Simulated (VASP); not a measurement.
# NiO (Cm) in VASP: single point with PBE+U

Aim: the single point of NiO with PBE+U.

Everything below comes from runs of VASP 6.6.1. Logs are shortened: lines on timing, memory, paths and dates and some standing lists are left out, and cuts for length are marked.

### 1 The cell of the first run

The typed cell holds 2 atoms: a = 2.949 Å, b = 2.949 Å, c = 2.949 Å, α = 60.00°, β = 60.00°, γ = 60.00°.

### 2 Single point, PBE+U, collinear spin, ferromagnetic start

INCAR

```
  ALGO = Normal
  EDIFF = 1E-6
  ENCUT = 600
  GGA = PE
  GGA_COMPAT = F
  ISIF = 2
  ISMEAR = -1
  ISPIN = 2
  LASPH = T
  LCHARG = F
  LDAU = T
  LDAUJ = 0 0
  LDAUL = 2 -1
  LDAUPRINT = 1
  LDAUTYPE = 2
  LDAUU = 5 0
  LMAXMIX = 4
  LORBIT = 11
  LREAL = F
  LWAVE = F
  MAGMOM = 1.87 0.25
  NBANDS = 19
  NELM = 200
  PREC = Accurate
  SIGMA = 0.1
```

KPOINTS

```
k-points
0
Gamma
  4 4 4
```

POSCAR

```
NiO
1.0
    0.0000000000      2.0850000000      2.0850000000
    2.0850000000      0.0000000000      2.0850000000
    2.0850000000      2.0850000000      0.0000000000
Ni O
1 1
Direct
    0.0039566600     -0.0047559600     -0.0047174600
    0.5016121100      0.4929081200      0.5044212600
```

Potentials or basis: VASP PAW PBE potentials, release 64 (Ni, O).

Started as:

```
> cat potpaw_PBE.64/Ni/POTCAR potpaw_PBE.64/O/POTCAR > POTCAR
> mpirun -np 1 vasp_std > vasp.out
```

OUTCAR:

```text
EDIFF = 1E-6
   ENCUT = 600
   GGA = PE
   ISIF = 2
   ISMEAR = -1
   ISPIN = 2
   LASPH = T
   LORBIT = 11
   LREAL = F
   NELM = 200
   PREC = Accurate

 ion  position               nearest neighbor table
   1  0.004  0.995  0.995-   2 2.07   2 2.07   2 2.08   2 2.09   2 2.10   2 2.10
   2  0.502  0.493  0.504-   1 2.07   1 2.07   1 2.08   1 2.09   1 2.10   1 2.10

  LATTYP: Found a face centered cubic cell.
 ALAT       =     4.1700000000

  Lattice vectors:

 A1 = (   0.0000000000,   2.0850000000,   2.0850000000)
 A2 = (   2.0850000000,   0.0000000000,   2.0850000000)
 A3 = (   2.0850000000,   2.0850000000,   0.0000000000)

Analysis of symmetry for initial positions (statically):
=====================================================================
 Subroutine PRICEL returns:
 Original cell was already a primitive cell.

 Routine SETGRP: Setting up the symmetry group for a
 face centered cubic supercell.

 Subroutine GETGRP returns: Found  2 space group operations
 (whereof  1 operations were pure point group operations)
 out of a pool of 48 trial point group operations.

The static configuration has the point symmetry C_1 .
 The point group associated with its full space group is C_1h.

Analysis of symmetry for dynamics (positions and initial velocities):
=====================================================================
 Subroutine PRICEL returns:
 Original cell was already a primitive cell.

 Routine SETGRP: Setting up the symmetry group for a
 face centered cubic supercell.

 Subroutine GETGRP returns: Found  2 space group operations
 (whereof  1 operations were pure point group operations)
 out of a pool of 48 trial point group operations.

The dynamic configuration has the point symmetry C_1 .
 The point group associated with its full space group is C_1h.

Analysis of structural, dynamic, and magnetic symmetry:
=====================================================================
 Subroutine PRICEL returns:
 Original cell was already a primitive cell.

 Routine SETGRP: Setting up the symmetry group for a
 face centered cubic supercell.

 Subroutine GETGRP returns: Found  2 space group operations
 (whereof  1 operations were pure point group operations)
 out of a pool of 48 trial point group operations.

The overall configuration has the point symmetry C_1 .
 The point group associated with its full space group is C_1h.
[... 167 lines left out ...]
  o =  0.9802  v = -0.0000 -0.7071 -0.0000  0.7071 -0.0004  0.0000  0.0000  0.0000  0.0000  0.0000      0.0000  0.0000  0.0000  0.0000  0.0000  0.0000  0.0000  0.0000  0.0000  0.0000
  o =  0.9802  v =  0.9757  0.1550 -0.0005  0.1550 -0.0000  0.0000  0.0000  0.0000  0.0000  0.0000      0.0000  0.0000  0.0000  0.0000  0.0000  0.0000  0.0000  0.0000  0.0000  0.0000
  o =  1.0325  v =  0.0004  0.0002  1.0000  0.0002 -0.0000  0.0000  0.0000  0.0000  0.0000  0.0000      0.0000  0.0000  0.0000  0.0000  0.0000  0.0000  0.0000  0.0000  0.0000  0.0000
  o =  1.0326  v =  0.0000 -0.0003  0.0000  0.0003  1.0000  0.0000  0.0000  0.0000  0.0000  0.0000      0.0000  0.0000  0.0000  0.0000  0.0000  0.0000  0.0000  0.0000  0.0000  0.0000

 number of electron      16.0000001 magnetization       1.9999787

 Free energy of the ion-electron system (eV)
  ---------------------------------------------------
  ext. energy  EPLUGINS =         0.00000000
  ---------------------------------------------------
  free energy    TOTEN  =       -10.32391791 eV

  energy without entropy =      -10.32390266  energy(sigma->0) =      -10.32391028

 E-fermi :   8.0843     XC(G=0): -12.6755

 val. band max:        7.0838606386   @ k =   0.0000   0.0000   0.5000
 cond. band min:       8.9538697649   @ k =   0.0000   0.0000   0.0000
 fundamental gap:      1.8700091263
 Fermi energy:         8.0842695432

 spin component 1

 k-point     1 :       0.0000    0.0000    0.0000
  band No.  band energies     occupation
      1     -12.0905      1.00000
      2       1.5073      1.00000
      3       1.5085      1.00000
      4       2.5145      1.00000
      5       2.5163      1.00000
      6       2.5172      1.00000
[... 504 lines left out ...]
      5       2.3580      1.00000
      6       3.3896      1.00000
[... 11 lines left out ...]
     18      40.8490      0.00000
     19      43.8493      0.00000
 Fermi energy:         8.0842695432

 spin component 2

 k-point     1 :       0.0000    0.0000    0.0000
  band No.  band energies     occupation
      1     -11.7387      1.00000
      2       3.4882      1.00000
      3       3.4907      1.00000
      4       3.4918      1.00000
      5       5.7785      1.00000
      6       5.7817      1.00000
[... 505 lines left out ...]
      6       4.8127      1.00000
[... 11 lines left out ...]
     18      40.9077      0.00000
     19      44.2820      0.00000

------------------------ aborting loop because EDIFF is reached ----------------------------------------

  FORCE on cell =-STRESS in cart. coord.  units (eV):
  Direction    XX          YY          ZZ          XY          YZ          ZX
  --------------------------------------------------------------------------------------
  -------------------------------------------------------------------------------------
  Total        0.5443948      0.5443948      0.5379308     -0.0007683      0.0005489      0.0005516
  in kB       48.1145419     48.1145419     47.5432442     -0.0679036      0.0485157      0.0487492
  external PRESSURE =      47.9241094 kB  Pullay stress =       0.0000000 kB

 VOLUME and BASIS-vectors are now :
 -----------------------------------------------------------------------------
  energy-cutoff  :      600.00
  volume of cell :       18.13
      direct lattice vectors                 reciprocal lattice vectors
     0.000000000  2.085000000  2.085000000    -0.239808153  0.239808153  0.239808153
     2.085000000  0.000000000  2.085000000     0.239808153 -0.239808153  0.239808153
     2.085000000  2.085000000  0.000000000     0.239808153  0.239808153 -0.239808153

 POSITION                                       TOTAL-FORCE (eV/Angst)
 -----------------------------------------------------------------------------------
      4.15025      2.08341      2.08333         0.070565      0.070565     -0.048493
      2.07943      2.09758      2.07357        -0.070565     -0.070565      0.048493
 -----------------------------------------------------------------------------------
    total drift:                               -0.009655      0.009716     -0.000007

  FREE ENERGIE OF THE ION-ELECTRON SYSTEM (eV)
  ---------------------------------------------------
  free  energy   TOTEN  =       -10.3239179093 eV

  energy  without entropy=      -10.3239026595  energy(sigma->0) =      -10.32391028

 total charge

# of ion       s       p       d       tot
------------------------------------------
    1        0.343   0.427   8.224   8.995
    2        1.543   3.486   0.000   5.029
--------------------------------------------------
tot          1.887   3.913   8.224  14.024

 magnetization (x)

# of ion       s       p       d       tot
------------------------------------------
    1        0.011   0.013   1.758   1.782
    2        0.020   0.184   0.000   0.204
--------------------------------------------------
tot          0.031   0.197   1.758   1.986
```

OSZICAR:

```text
N       E                     dE             d eps       ncg     rms          rms(c)
DAV:   1     0.993943907011E+02    0.99394E+02   -0.81512E+03  1928   0.119E+03
DAV:   2    -0.361027287127E+01   -0.10300E+03   -0.89585E+02  1897   0.258E+02
DAV:   3    -0.103918018614E+02   -0.67815E+01   -0.65878E+01  2104   0.660E+01
DAV:   4    -0.104581342558E+02   -0.66332E-01   -0.66227E-01  1955   0.636E+00
DAV:   5    -0.104588457373E+02   -0.71148E-03   -0.71142E-03  2036   0.658E-01    0.157E+01
DAV:   6    -0.101221940936E+02    0.33665E+00   -0.11100E+01  1929   0.632E+01    0.185E+01
DAV:   7    -0.100547420534E+02    0.67452E-01   -0.12093E+00  2006   0.265E+01    0.904E+00
DAV:   8    -0.102404615262E+02   -0.18572E+00   -0.17153E-01  2094   0.403E+00    0.557E+00
DAV:   9    -0.103183870045E+02   -0.77925E-01   -0.40212E-02  2049   0.575E+00    0.472E-01
DAV:  10    -0.103235976819E+02   -0.52107E-02   -0.24048E-02  2247   0.171E+00    0.398E-01
DAV:  11    -0.103236193177E+02   -0.21636E-04   -0.22578E-03  2227   0.848E-01    0.121E-01
DAV:  12    -0.103238581374E+02   -0.23882E-03   -0.17186E-04  1988   0.314E-01    0.511E-02
DAV:  13    -0.103239134348E+02   -0.55297E-04   -0.76333E-05  2520   0.162E-01    0.201E-02
DAV:  14    -0.103239178991E+02   -0.44643E-05   -0.17906E-05  2065   0.392E-02    0.569E-03
DAV:  15    -0.103239179093E+02   -0.10212E-07   -0.31519E-07  1071   0.723E-03
   1 F= -.10323918E+02 E0= -.10323910E+02  d E =-.152499E-04  mag=     2.0000
```

stdout:

```text
POSCAR found type information on POSCAR NiO
 POSCAR found :  2 types and       2 ions
 scaLAPACK will be used
 LDA part: xc-table for (Slater+PW92), standard interpolation
 POSCAR, INCAR and KPOINTS ok, starting setup
 FFT: planning ... GRIDC
 FFT: planning ... GRID_SOFT
 FFT: planning ... GRID
 WAVECAR not read
 entering main loop
```

Run time: 10 s. Hardware: 1 thread of Intel Xeon 8481C, shared host; peak memory 0.16 GiB.

What came out:

```yaml
Free_energy: -10.3239 eV
Pressure: 4.8 GPa
Largest_force: 0.111 eV/Å
Band_gap_on_the_k_mesh: 1.87 eV (least direct gap 2.77 eV)
Net_moment: 2.00 μB per cell
Site_moments: Ni +1.78; O +0.20 μB
Valence_electrons_inside_the_program's_atomic_spheres: Ni 8.99; O 5.03
```

Forces in eV/Å, atoms in the order of the input:
```
Ni   0.071  0.071 -0.048
O   -0.071 -0.071  0.048
```

Eigenvalues of the final occupation matrices:
```tsv
site	spin	trace	eigenvalues
site 1 d	1	5.01	0.98 0.98 0.98 1.03 1.03
site 1 d	2	3.25	0.16 0.16 0.98 0.98 0.98
```

Caveat: the k points lie up to 0.65 Å⁻¹ apart; a cell with one magnetic atom can't hold antiferromagnetic order, which such compounds often take.
